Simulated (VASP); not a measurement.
A run of VASP 6.6.1 is set up as follows.

Contents of INCAR:

```
SYSTEM = HBr
ALGO = Normal
EDIFF = 1E-6
ENCUT = 520
ISIF = 2
ISMEAR = -1
LASPH = .True.
LCHARG = .True.
LELF = .True.
LREAL = .False.
LVHAR = .True.
LWAVE = .False.
NBANDS = 11
NELM = 80
PREC = Accurate
SIGMA = 0.02
```

Contents of KPOINTS:

```
k-points
0
Gamma
  7 7 7
  0 0 0
```

File POSCAR:

```
HBr
1.0
    0.0000000000      2.8200000000      3.0315000000
    2.7775000000      0.0000000000      3.0315000000
    2.7775000000      2.8200000000      0.0000000000
H Br
1 1
Direct
    0.0614280350     -0.1305805998     -0.1291688152
    0.4385718450      0.6305807198      0.9625022685
```

Potentials or basis: VASP PAW LDA potentials, release 64 (H, Br).

Command:

```console
$ cat potpaw_LDA.64/H/POTCAR potpaw_LDA.64/Br/POTCAR > POTCAR
$ mpirun -np 1 vasp_std > vasp.out
```

**Question.** Predict the largest force.

**Answer.** 0.052 eV/Å.

**Question.** Predict the pressure.

**Answer.** -1.0 GPa.

**Question.** What does it give for the band gap on the k mesh?

**Answer.** 3.58 eV, direct.

Stress tensor (GPa, compression positive):
```
-0.98  0.53  0.25
 0.53 -1.07 -0.33
 0.25 -0.33 -0.95
```

A k mesh can miss the band edges. Expect the measured gap to be larger: semilocal functionals such as LDA lack the derivative discontinuity.

Timing: the LDA single point behind this (2 atoms in its input) took 2 min of wall time on one MPI rank of Intel Xeon 8259CL. The host was shared with other jobs.
